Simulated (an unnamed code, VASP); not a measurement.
**Two plane-wave programs on MgO**

The input INCAR:

```
SYSTEM = MgO
PREC     = Accurate       ! precision mode
ENCUT    = 520            ! plane-wave cutoff, eV
EDIFF    = 1E-7           ! SCF threshold, eV
ISMEAR   = 0              ! smearing method
SIGMA    = 0.05           ! smearing width, eV
LREAL    = .False.        ! projectors in reciprocal space
LASPH    = .True.         ! aspherical terms in the spheres
NELM     = 60             ! most SCF steps
ALGO     = Normal         ! electronic algorithm
ISIF     = 2              ! what is computed and relaxed
LWAVE    = .False.        ! write WAVECAR
LCHARG   = .False.        ! write CHGCAR
NBANDS   = 26             ! bands
```

Contents of KPOINTS:

```
Automatic mesh
0
Gamma
  6 6 6
  0 0 0
```

Contents of POSCAR:

```
MgO
1.0
    4.1607146133      0.0000000000      0.0000000000
    0.0000000000     -4.1607146133      0.0000000000
    0.0000000000      0.0000000000     -4.1607146133
Mg O
4 4
Direct
   -0.0353492667      1.0353492667      1.0499914124
    0.5000000000      0.5000000000      1.0000000000
    0.5000000000      1.0000000000      0.5000000000
    0.0000000000      0.5000000000      0.5000000000
    0.5000000000      0.0000000000      0.0000000000
    0.0000000000      0.5000000000      0.0000000000
    0.0000000000      0.0000000000      0.5000000000
    0.5000000000      0.5000000000      0.5000000000
```

Input for the unnamed code:

```yaml
crystal:
  lattice:
    - [4.1607146133, 0.0, 0.0]
    - [0.0, -4.1607146133, 0.0]
    - [0.0, 0.0, -4.1607146133]
  atoms:
    - { symbol: Mg, position: [-0.0353492667, 1.0353492667, 1.0499914124] }
    - { symbol: Mg, position: [0.5, 0.5, 1.0] }
    - { symbol: Mg, position: [0.5, 1.0, 0.5] }
    - { symbol: Mg, position: [0.0, 0.5, 0.5] }
    - { symbol: O, position: [0.5, 0.0, 0.0] }
    - { symbol: O, position: [0.0, 0.5, 0.0] }
    - { symbol: O, position: [0.0, 0.0, 0.5] }
    - { symbol: O, position: [0.5, 0.5, 0.5] }
basis:
  ecutwfc: 420
kpoints:
  mp_grid: { grid: [6, 6, 6] }
hamiltonian:
  xc: lda
  pseudopotentials: { kind: paw, paw: { folder: soft_1 } }
scf:
  occupations: { method: gaussian, width: 0.05 }
output:
  forces: true
  stress: true
  eigenvalues: true
```

Alike in both runs: task single point; functional LDA; k mesh 6 × 6 × 6; occupations gaussian, width 0.05 eV; no spin polarisation.

```csv
,VASP,unnamed code
version,VASP 6.6.1,unnamed code
potentials or method,"VASP PAW LDA potentials, release 64 (Mg, O), cutoff 520 eV","scalar-relativistic, plane waves, PAW"
valence electrons in the cell,32,64
```

The unnamed code gave:

* gap on the k mesh at the Fermi level (eV): 5.00
* least direct gap on the mesh (eV): 5.00
* pressure (GPa): 2.7
* traceless stress, the component that is largest in VASP (GPa): 1.38
* rms of the force components (eV/Å): 0.743

Task: Estimate VASP's values.

Result: gap on the k mesh at the Fermi level (eV): 5.00; least direct gap on the mesh (eV): 5.00; pressure (GPa): 1.0; traceless stress, the component that is largest in VASP (GPa): 1.44; rms of the force components (eV/Å): 0.762.

LDA's correlation is that of Perdew and Zunger in VASP and of Perdew and Wang (1992) in the unnamed code. Atom by atom the forces differ by 0.020 eV/Å (rms over components). VASP's potentials hold 32 valence electrons a cell and the unnamed code's 64, so a difference there can come from the potentials and not from the codes.

Time and hardware:

- unnamed code: 16 s of wall time on 2 threads of an Arm Neoverse N1, started by `dft run input.yaml --threads 2 --pin off --max-ram 4096MiB --backend cpu --events-out ev --progress --plain --runs-dir out`.

Each time is that of a single run on a host shared with other jobs, which can slow it. A run may also have computed things that aren't shown. The unnamed code was a development build. These times show the scale of the cost.
